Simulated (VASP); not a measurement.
CrGa7N8 (a cell with a defect): single point with LDA+U

Crystal: CrGa7N8 (a cell with a defect).

```xyz
16
Lattice="3.9850 0.0000 0.0000 0.0000 7.9700 0.0000 0.0000 0.0000 3.9850" Properties=species:S:1:pos:R:3 pbc="T T T"
Ga    1.9925    0.0000    0.0000
Ga    1.9925    3.9850    0.0000
Ga    1.9925    1.9925    1.9925
Ga    1.9925    5.9775    1.9925
Ga    0.0000    0.0000    1.9925
Ga    0.0000    3.9850    1.9925
Ga    0.0000    1.9925    0.0000
N     0.0000    0.0000    0.0000
N     0.0000    3.9850    0.0000
N     0.0000    1.9925    1.9925
N     0.0000    5.9775    1.9925
N     1.9925    0.0000    1.9925
N     1.9925    3.9850    1.9925
N     1.9925    1.9925    0.0000
N     1.9925    5.9775    0.0000
Cr    0.0000    5.9775    0.0000
```

```
Program             : VASP 6.6.1
Task                : single point
Functional          : LDA
Potentials or basis : VASP PAW LDA potentials, release 64 (Ga_d, N, Cr_pv)
Cutoff              : 520 eV
k mesh              : 2 × 1 × 2
Occupations         : fermi-dirac, width 0.01 eV
Spin                : collinear spin, ferromagnetic start
Starting moments    : [0.0, 0.0, 0.0, 0.0, 0.0, 0.0, 0.0, 0.0, 0.0, 0.0, 0.0, 0.0, 0.0, 0.0, 0.0, 3.0] μB
Hubbard terms       : Cr d U = 3.7 eV
```

- Pressure: 53.0 GPa
- Largest force: 0.268 eV/Å
- Band gap on the k mesh: 0.67 eV
- Net moment: 3.00 μB per cell
- Site moments: Ga +0.01, +0.00, +0.02, -0.01; N -0.00, +0.01; Cr +2.79 μB
- Valence electrons inside the program's atomic spheres: Ga 12.05, 12.06; N 3.85, 3.86; Cr 11.08

Forces on the atoms (eV/Å):
```
Ga   0.000 -0.268  0.000
Ga   0.000  0.268  0.000
Ga   0.000  0.000  0.000
Ga   0.000  0.000  0.000
Ga   0.000 -0.268  0.000
Ga   0.000  0.268  0.000
Ga   0.000  0.000  0.000
N    0.000  0.147  0.000
N    0.000 -0.147  0.000
N    0.000  0.000  0.000
N    0.000  0.000  0.000
N    0.000  0.142  0.000
N    0.000 -0.142  0.000
N    0.000  0.000  0.000
N    0.000  0.000  0.000
Cr   0.000  0.000  0.000
```

Stress tensor (GPa, compression positive):
```
53.19  0.00  0.00
 0.00 52.67  0.00
 0.00  0.00 53.19
```

Levels at points of the mesh, in eV from the valence-band top:
Spin up:
```
           k point  band 70  band 71  band 72  band 73  band 74  band 75  band 76  band 77
(0.00, 0.00, 0.00)    -1.79    -1.18    -1.07    -1.07     0.67     0.74     1.51     1.69
(0.50, 0.00, 0.00)    -1.10    -0.96    -0.87    -0.86     1.86     3.71     4.08     5.65
(0.50, 0.00, 0.50)    -0.64    -0.02     0.00     0.00     3.71     3.98     4.88     5.04
```
Spin down:
```tsv
k point	band 68	band 69	band 70	band 71	band 72	band 73
(0.00, 0.00, 0.00)	-1.16	-1.01	-1.01	0.95	0.96	1.67
(0.50, 0.00, 0.00)	-0.93	-0.85	-0.83	2.56	3.53	3.57
(0.50, 0.00, 0.50)	-0.64	-0.64	-0.59	3.87	3.87	3.91
```

Eigenvalues of the final occupation matrices:
| site | spin | trace | eigenvalues |
| --- | --- | --- | --- |
| site 16 d | 1 | 3.52 | 0.30 0.38 0.95 0.95 0.95 |
| site 16 d | 2 | 0.76 | 0.07 0.07 0.07 0.26 0.29 |

It took 5.3 min on 1 thread of Intel Xeon 8259CL (shared host), peak memory 0.23 GiB.

Caveat: the k points lie up to 0.79 Å⁻¹ apart; only a ferromagnetic start was run, and an antiferromagnetic order may lie lower in energy. The state reached can hang on the start; a lower one may exist.
